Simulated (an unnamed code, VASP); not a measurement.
Two plane-wave programs on Ir

```
Ir
1.0
     0.00000   -1.90541   -1.90541
     0.00000    1.90541   -1.90541
     3.81081    0.00000    0.00000
Ir
2
Direct
  0.52519 0.47481 0.47754
  0.97481 0.02519 0.02246
```

Change from the starting cell: mode 4 frozen in at -0.096 Å and mode 6 at -0.086 Å (largest displacements).

Alike in both runs: task single point; functional LDA; k mesh 16 × 16 × 12; occupations gaussian, width 0.15 eV; no spin polarisation.

|  | VASP | unnamed code |
| --- | --- | --- |
| version | VASP 6.6.1 | unnamed code |
| potentials or method | VASP PAW LDA potentials, release 64 (Ir) | scalar-relativistic, plane waves, PAW |
| plane-wave cutoff (eV) | 520 | 420 |
| valence electrons in the cell | 18 | 34 |

|  | VASP | unnamed code | unnamed code less VASP |
| --- | --- | --- | --- |
| gap on the k mesh at the Fermi level (eV) | none | none | - |
| pressure (GPa) | 13.2 | 10.4 | -2.75 |
| traceless stress, the component that is largest in VASP (GPa) | 12.32 | 12.26 | -0.060 |
| rms of the force components (eV/Å) | 2.006 | 1.956 | -0.0500 |

The unnamed code warns that its potentials were made for another functional, while VASP's fit it. LDA's correlation is that of Perdew and Zunger in VASP and of Perdew and Wang (1992) in the unnamed code. Atom by atom the forces differ by 0.051 eV/Å (rms over components). A gap of «none» marks a metal or a gap that the smearing closes. VASP's potentials hold 18 valence electrons a cell and the unnamed code's 34, so a difference there can come from the potentials and not from the codes.

Neither program's run includes spin-orbit coupling.

How long it took:

- unnamed code: 26 s of wall time on 2 threads of an Arm Neoverse N1, started by `dft run input.yaml --threads 2 --pin off --max-ram 4096MiB --backend cpu --events-out ev --progress --plain --runs-dir out`.

Each time is that of a single run on a host shared with other jobs, which can slow it. A run may also have computed things that aren't shown. The unnamed code was a development build. These times show the scale of the cost.
